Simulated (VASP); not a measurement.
# Ta in VASP: a series of runs

The runs below take Ta through single point, with r2SCAN.

Program: VASP 6.6.1. These are calculated values, not measurements. Logs are shortened: lines on timing, memory, paths and dates and some standing lists are left out, and cuts for length are marked.

### Step 1. The cell of the first run

The cell holds a slab with vacuum, 3 atoms: a = 4.675 Å, b = 4.675 Å, c = 17.909 Å, α = 90.00°, β = 90.00°, γ = 120.00°.

### Step 2. Single point, r2SCAN

Input file POSCAR:

```
Ta
1.0
    4.6751490033      0.0000000000      0.0000000000
   -2.3375745016      4.0487978033      0.0000000000
    0.0000000000      0.0000000000     17.9086000000
Ta
3
Direct
    0.1666666667      0.3333333333      0.4729475034
    0.5000000000      1.0000000000      0.4999997658
    0.8333333333      0.6666666667      0.5270527306
```

Input file INCAR.step1:

```
SYSTEM = Ta
PREC = Accurate
ENCUT = 440
ISMEAR = -1
SIGMA = 0.1
LREAL = .False.
LASPH = .True.
NELM = 120
LDIPOL = .True.
IDIPOL = 3
DIPOL = 0.5 0.5 0.500
NBANDS = 24
EFIELD = -0.2
GGA = PE
ALGO = Normal
EDIFF = 1E-5
LWAVE = .True.
LCHARG = .False.
GGA_COMPAT = .False.
NELMDL = -8
```

Input file INCAR.step2:

```
SYSTEM = Ta
PREC = Accurate
ENCUT = 440
EDIFF = 1E-6
ISMEAR = -1
SIGMA = 0.1
LREAL = .False.
LASPH = .True.
NELM = 120
ALGO = Normal
ISIF = 2
LWAVE = .False.
LCHARG = .False.
LDIPOL = .True.
IDIPOL = 3
DIPOL = 0.5 0.5 0.500
METAGGA = R2SCAN
LMIXTAU = .True.
NBANDS = 24
EFIELD = -0.2
ISTART = 1
GGA_COMPAT = .False.
```

Input file KPOINTS:

```
regular mesh
0
Gamma
  10 10 1
  0 0 0
```

Potentials or basis: VASP PAW PBE potentials, release 64 (Ta_pv).

Run with:

```console
> cat potpaw_PBE.64/Ta_pv/POTCAR > POTCAR
> cp INCAR.step1 INCAR
> mpirun -np 1 vasp_std > vasp.out
> cp INCAR.step2 INCAR
> mpirun -np 1 vasp_std > vasp.out
```

OUTCAR:

```text
SYSTEM = Ta
   PREC = Accurate
   ENCUT = 440
   EDIFF = 1E-6
   ISMEAR = -1
   LREAL = .False.
   LASPH = .True.
   NELM = 120
   ISIF = 2
   METAGGA = R2SCAN
   ISTART = 1

 ion  position               nearest neighbor table
   1  0.167  0.333  0.473-   2 2.74   2 2.74   2 2.74   3 2.87   3 2.87   3 2.87
   2  0.500  0.000  0.500-   1 2.74   1 2.74   1 2.74   3 2.74   3 2.74   3 2.74
   3  0.833  0.667  0.527-   2 2.74   2 2.74   2 2.74   1 2.87   1 2.87   1 2.87

  LATTYP: Found a hexagonal cell.
 ALAT       =     4.6751490033
 C/A-ratio  =     3.8305944874

  Lattice vectors:

 A1 = (   4.6751490033,   0.0000000000,   0.0000000000)
 A2 = (  -2.3375745016,   4.0487978033,   0.0000000000)
 A3 = (   0.0000000000,   0.0000000000,  17.9086000000)

Analysis of symmetry for initial positions (statically):
=====================================================================
 Subroutine PRICEL returns:
 Original cell was already a primitive cell.

 Routine SETGRP: Setting up the symmetry group for a
 hexagonal supercell.

 Subroutine GETGRP returns: Found 12 space group operations
 (whereof  4 operations were pure point group operations)
 out of a pool of 24 trial point group operations.

The static configuration has the point symmetry C_2h.
 The point group associated with its full space group is D_3d.

Analysis of symmetry for dynamics (positions and initial velocities):
=====================================================================
 An external electric field (EFIELD) may reduce the allowed symmetry operations
 Subroutine PRICEL returns:
 Original cell was already a primitive cell.

 Routine SETGRP: Setting up the symmetry group for a
 hexagonal supercell.

 Subroutine GETGRP returns: Found  6 space group operations
 (whereof  2 operations were pure point group operations)
 out of a pool of 24 trial point group operations.

The dynamic configuration has the point symmetry C_1h.
 The point group associated with its full space group is C_3v.

 Subroutine INISYM returns: Found  6 space group operations
 (whereof  2 operations are pure point group operations),
 and found     1 'primitive' translations

----------------------------------------------------------------------------------------

                                     Primitive cell

  volume of cell :     338.9871

  direct lattice vectors                    reciprocal lattice vectors
     4.675149003  0.000000000  0.000000000     0.213896926  0.123493448  0.000000000
    -2.337574502  4.048797803  0.000000000     0.000000000  0.246986896  0.000000000
     0.000000000  0.000000000 17.908600000     0.000000000  0.000000000  0.055839094

  length of vectors
     4.675149003  4.675149003 17.908600000     0.246986896  0.246986896  0.055839094

  position of ions in fractional coordinates (direct lattice)
     0.166666667  0.333333333  0.472947503
     0.500000000  0.000000000  0.499999766
     0.833333333  0.666666667  0.527052731

  ion indices of the primitive-cell ions
   primitive index   ion index
                 1           1
                 2           2
                 3           3

----------------------------------------------------------------------------------------

 KPOINTS: regular mesh

Automatic generation of k-mesh.
 Grid dimensions read from file:
 generate k-points for:   10   10    1

 Generating k-lattice:

  Cartesian coordinates                     Fractional coordinates (reciprocal lattice)
     0.021389693  0.012349345  0.000000000     0.100000000  0.000000000  0.000000000
     0.000000000  0.024698690  0.000000000     0.000000000  0.100000000  0.000000000
     0.000000000  0.000000000  0.055839094     0.000000000  0.000000000  1.000000000

  Length of vectors
     0.024698690  0.024698690  0.055839094

  Shift w.r.t. Gamma in fractional coordinates (k-lattice)
     0.000000000  0.000000000  0.000000000

 Subroutine IBZKPT returns following result:
 ===========================================

 Found     14 irreducible k-points:

 Following reciprocal coordinates:
            Coordinates               Weight
  0.000000  0.000000  0.000000      1.000000
  0.100000 -0.000000  0.000000      6.000000
  0.200000 -0.000000  0.000000      6.000000
  0.300000  0.000000  0.000000      6.000000
  0.400000  0.000000  0.000000      6.000000
  0.500000 -0.000000  0.000000      3.000000
  0.100000  0.100000  0.000000      6.000000
  0.200000  0.100000  0.000000     12.000000
  0.300000  0.100000  0.000000     12.000000
  0.400000  0.100000  0.000000     12.000000
  0.200000  0.200000  0.000000      6.000000
  0.300000  0.200000  0.000000     12.000000
  0.400000  0.200000  0.000000      6.000000
  0.300000  0.300000  0.000000      6.000000
   k-points           NKPTS =     14   k-points in BZ     NKDIM =     14   number of bands    NBANDS=     24
   number of dos      NEDOS =    301   number of ions     NIONS =      3
   total plane-waves  NPLWV = 129024
   dimension x,y,z NGX =    32 NGY =   32 NGZ =  126
   dimension x,y,z NGXF=    64 NGYF=   64 NGZF=  252
   ions per type =               3
   NGX,Y,Z   is equivalent  to a cutoff of  11.38, 11.38, 11.70 a.u.
   NGXF,Y,Z  is equivalent  to a cutoff of  22.76, 22.76, 23.39 a.u.
 SYSTEM =  Ta
   PREC   = accura    normal or accurate (medium, high low for compatibility)
   ISTART =      1    job   : 0-new  1-cont  2-samecut
   ICHARG =      0    charge: 1-file 2-atom 10-const
   ISPIN  =      1    spin polarized calculation?
   LNONCOLLINEAR =      F non collinear calculations
   LSORBIT =      F    spin-orbit coupling
   LASPH  =      T    aspherical Exc in radial PAW
   ENCUT  =  440.0 eV  32.34 Ry    5.69 a.u.   8.00  8.00 30.63*2*pi/ulx,y,z
   NELM   =    120;   NELMIN=  2; NELMDL=  0     # of ELM steps
   EDIFF  = 0.1E-05   stopping-criterion for ELM
   LREAL  =      F    real-space projection
   EDIFFG = 0.1E-04   stopping-criterion for IOM
   NSW    =      0    number of steps for IOM
   IBRION =     -1    ionic relax: 0-MD 1-quasi-New 2-CG
   NFREE  =      0    steps in history (QN), initial steepest desc. (CG)
   ISIF   =      2    stress and relaxation
   ISYM   =      2    0-nonsym 1-usesym 2-fastsym
   POTIM  = 0.5000    time-step for ionic-motion
   TEBEG  =    0.0;   TEEND  =   0.0 temperature during run
   PSTRESS=    0.0 pullay stress
   NELECT =      33.0000    total number of electrons
   NUPDOWN=      -1.0000    fix difference up-down
   EMIN   =  10.00;   EMAX   =-10.00  energy-range for DOS
   EFERMI =   0.00;   METHOD = LEGACY
   ISMEAR =    -1;   SIGMA  =   0.10  broadening in eV -4-tet -1-fermi 0-gaus
   EFERMI_NEDOS =   21; number of points for ismear=-14 and -15
   IALGO  =     38    algorithm
   IMIX   =      4    mixing-type and parameters
     AMIX     =   0.40;   BMIX     =  1.00
     AMIX_MAG =   1.60;   BMIX_MAG =  1.00
  volume/ion in A,a.u.               =     113.00       762.53
  Fermi-wavevector in a.u.,A,eV,Ry     =   0.753098  1.423150  7.716643  0.567157
  Thomas-Fermi vector in A             =   1.850460
   LORBIT       =      0    0 simple, 1 ext, 2 COOP (PROOUT), +10 PAW based schemes
   METAGGA = R2SCAN    functional components
   LHFCALC =     F    Hartree Fock is set to
   AEXX    =    0.0000 exact exchange contribution
   IVDW    =     0    specifies the selected vdW correction
   LEPSILON=     F    determine dielectric tensor
   LRPA    =     F    only Hartree local field effects (RPA)
 non-spin polarized calculation
  energy-cutoff  :      440.00
  volume of cell :      338.99
 maximum number of plane-waves:      7134
 NGX is ok and might be reduce to    32
   NGX = 15   NGY = 15   NGZ = 61

 number of electron      33.0000000 magnetization

 dipolmoment           0.000000      0.000000     -0.096288 electrons x Angstroem

 Free energy of the ion-electron system (eV)
  ---------------------------------------------------
  ext. energy  EPLUGINS =         0.00000000
  ---------------------------------------------------
  free energy    TOTEN  =      -138.51444053 eV

  energy without entropy =     -138.39407925  energy(sigma->0) =     -138.45425989

 E-fermi :  -2.7177     XC(G=0):  -3.2415

 val. band max:       -2.8451934390   @ k =   0.3000   0.2000   0.0000
 cond. band min:      -2.6312256007   @ k =   0.3000   0.3000   0.0000
 fundamental gap:      0.2139678383
 Fermi energy:        -2.7176590141

 k-point     1 :       0.0000    0.0000    0.0000
  band No.  band energies     occupation
      1     -38.3486      2.00000
      2     -38.3486      2.00000
      3     -38.2800      2.00000
      4     -38.2498      2.00000
      5     -38.1894      2.00000
      6     -38.1894      2.00000
[... 16 lines left out ...]
     23       0.2257      0.00000
     24       0.2257      0.00000

 k-point     2 :       0.1000   -0.0000    0.0000
  band No.  band energies     occupation
      1     -38.4275      2.00000
      2     -38.4151      2.00000
      3     -38.2801      2.00000
      4     -38.2527      2.00000
      5     -38.1003      2.00000
      6     -38.0850      2.00000
[... 16 lines left out ...]
     23       0.3394      0.00000
     24       0.3940      0.00000

 k-point     3 :       0.2000   -0.0000    0.0000
  band No.  band energies     occupation
      1     -38.5363      2.00000
      2     -38.4813      2.00000
      3     -38.2688      2.00000
      4     -38.2425      2.00000
      5     -38.0617      2.00000
      6     -37.9618      2.00000
[... 16 lines left out ...]
     23       0.6186      0.00000
     24       0.7071      0.00000

 k-point     4 :       0.3000    0.0000    0.0000
  band No.  band energies     occupation
      1     -38.6237      2.00000
      2     -38.4935      2.00000
      3     -38.2828      2.00000
      4     -38.1879      2.00000
      5     -38.0814      2.00000
      6     -37.8288      2.00000
[... 16 lines left out ...]
     23       0.9154      0.00000
     24       1.1731      0.00000

 k-point     5 :       0.4000    0.0000    0.0000
  band No.  band energies     occupation
      1     -38.6793      2.00000
      2     -38.4643      2.00000
      3     -38.3046      2.00000
      4     -38.1054      2.00000
      5     -38.0983      2.00000
      6     -37.8094      2.00000
[... 16 lines left out ...]
     23       1.1242      0.00000
     24       1.3245      0.00000

 k-point     6 :       0.5000   -0.0000    0.0000
  band No.  band energies     occupation
      1     -38.6984      2.00000
      2     -38.4398      2.00000
      3     -38.3198      2.00000
      4     -38.1113      2.00000
      5     -37.9980      2.00000
      6     -37.9460      2.00000
[... 16 lines left out ...]
     23       0.7427      0.00000
     24       1.2373      0.00000
[... 109 lines left out ...]
 k-point    11 :       0.2000    0.2000    0.0000
  band No.  band energies     occupation
      1     -38.6044      2.00000
      2     -38.5086      2.00000
      3     -38.2800      2.00000
      4     -38.2142      2.00000
      5     -38.0978      2.00000
      6     -37.7853      2.00000
[... 16 lines left out ...]
     23       1.0157      0.00000
     24       1.2472      0.00000

 k-point    12 :       0.3000    0.2000    0.0000
  band No.  band energies     occupation
      1     -38.6136      2.00000
      2     -38.4898      2.00000
      3     -38.2876      2.00000
      4     -38.1633      2.00000
      5     -38.1193      2.00000
      6     -37.9145      2.00000
[... 16 lines left out ...]
     23       1.0286      0.00000
     24       1.3479      0.00000

 k-point    13 :       0.4000    0.2000    0.0000
  band No.  band energies     occupation
      1     -38.6183      2.00000
      2     -38.4707      2.00000
      3     -38.2918      2.00000
      4     -38.1318      2.00000
      5     -38.0773      2.00000
      6     -38.0464      2.00000
[... 16 lines left out ...]
     23       0.5494      0.00000
     24       1.3923      0.00000

 k-point    14 :       0.3000    0.3000    0.0000
  band No.  band energies     occupation
      1     -38.5629      2.00000
      2     -38.5060      2.00000
      3     -38.2678      2.00000
      4     -38.1455      2.00000
      5     -38.1338      2.00000
      6     -38.0574      2.00000
[... 16 lines left out ...]
     23       0.8511      0.00000
     24       1.0276      0.00000

------------------------ aborting loop because EDIFF is reached ----------------------------------------

 vacuum level on the upper side and lower side of the slab       (xc-potential included)         1.255        -1.324

  FORCE on cell =-STRESS in cart. coord.  units (eV):
  Direction    XX          YY          ZZ          XY          YZ          ZX
  --------------------------------------------------------------------------------------
  -------------------------------------------------------------------------------------
  Total       -4.5096517     -4.5096517     -0.0135933     -0.0000000     -0.0000000     -0.0000000
  in kB      -21.3142669    -21.3142669     -0.0642468     -0.0000000     -0.0000000     -0.0000000
  external PRESSURE =     -14.2309269 kB  Pullay stress =       0.0000000 kB

 VOLUME and BASIS-vectors are now :
 -----------------------------------------------------------------------------
  energy-cutoff  :      440.00
  volume of cell :      338.99
      direct lattice vectors                 reciprocal lattice vectors
     4.675149003  0.000000000  0.000000000     0.213896926  0.123493448  0.000000000
    -2.337574502  4.048797803  0.000000000     0.000000000  0.246986896  0.000000000
     0.000000000  0.000000000 17.908600000     0.000000000  0.000000000  0.055839094

 POSITION                                       TOTAL-FORCE (eV/Angst)
 -----------------------------------------------------------------------------------
      0.00000      1.34960      8.46983         0.000000     -0.000000     -0.034589
      2.33757      0.00000      8.95430        -0.000000      0.000000      0.012929
      2.33757      2.69920      9.43878         0.000000     -0.000000      0.021660
 -----------------------------------------------------------------------------------
    total drift:                               -0.000000     -0.000000      0.000158

  FREE ENERGIE OF THE ION-ELECTRON SYSTEM (eV)
  ---------------------------------------------------
  free  energy   TOTEN  =      -138.5144405282 eV

  energy  without entropy=     -138.3940792468  energy(sigma->0) =     -138.45425989

 vacuum level on the upper side and lower side of the slab         2.954         0.407
```

Wall time 10 min (1 thread of Intel Xeon Platinum 8259CL at 2.50GHz (Skylake/Cascade Lake), shared host); peak memory 0.41 GiB.

What came out:

| Quantity | Value |
| --- | --- |
| Free energy | -138.5144 eV |
| Largest force | 0.035 eV/Å |
| Band gap on the k mesh | zero (an odd number of electrons rules out a gap without spin polarisation) |

Forces on the atoms (eV/Å):
```
Ta   0.000  0.000 -0.035
Ta   0.000  0.000  0.013
Ta   0.000  0.000  0.022
```

Levels at points of the mesh, in eV from the Fermi level:
```tsv
k point	band 14	band 15	band 16	band 17	band 18	band 19
(0.00, 0.00, 0.00)	-0.83	-0.78	-0.29	0.27	0.27	1.31
(0.50, 0.00, 0.00)	-1.50	-0.74	-0.73	-0.60	0.52	1.72
```

Caveat: the PAW data sets were made with another functional, which shifts forces and pressure a little; spin-orbit coupling is left out, which moves the levels of the heavy elements.

### Step 3. Single point, r2SCAN

POSCAR is that of step 2.

Input file INCAR.step1:

```
  PREC = Accurate
  ENCUT = 440
  ISMEAR = -1
  SIGMA = 0.1
  LREAL = F
  LASPH = T
  NELM = 120
  NBANDS = 24
  GGA = PE
  ALGO = Normal
  EDIFF = 1E-5
  LWAVE = T
  LCHARG = F
  GGA_COMPAT = F
  NELMDL = -8
```

Input file INCAR.step2:

```
  PREC = Accurate
  ENCUT = 440
  EDIFF = 1E-6
  ISMEAR = -1
  SIGMA = 0.1
  LREAL = F
  LASPH = T
  NELM = 120
  ALGO = Normal
  ISIF = 2
  LWAVE = F
  LCHARG = F
  METAGGA = R2SCAN
  LMIXTAU = T
  NBANDS = 24
  ISTART = 1
  GGA_COMPAT = F
```

Input file KPOINTS:

```
regular mesh
0
Gamma
  10 10 1
```

Potentials or basis: VASP PAW PBE potentials, release 64 (Ta_pv).

Run with:

```console
> cat potpaw_PBE.64/Ta_pv/POTCAR > POTCAR
> cp INCAR.step1 INCAR
> mpirun -np 1 vasp_std > vasp.out
> cp INCAR.step2 INCAR
> mpirun -np 1 vasp_std > vasp.out
```

Wall time 8.8 min (1 thread of Intel Xeon Platinum 8259CL at 2.50GHz (Skylake/Cascade Lake), shared host); peak memory 0.41 GiB.

It converged, with:

* Free energy: -138.5048 eV
* Largest force: 0.026 eV/Å
* Band gap on the k mesh: zero (an odd number of electrons rules out a gap without spin polarisation)

Forces on the atoms (eV/Å):
```
Ta   0.000  0.000 -0.026
Ta   0.000  0.000  0.000
Ta   0.000  0.000  0.026
```

Levels at points of the mesh, in eV from the Fermi level:
```csv
k point,band 13,band 14,band 15,band 16,band 17,band 18,band 19,band 20
"(0.00, 0.00, 0.00)",-0.83,-0.83,-0.78,-0.29,0.27,0.27,1.31,1.97
"(0.50, 0.00, 0.00)",-1.51,-1.50,-0.74,-0.73,-0.60,0.52,1.72,1.83
```

Caveat: the PAW data sets were made with another functional, which shifts forces and pressure a little; spin-orbit coupling is left out, which moves the levels of the heavy elements.
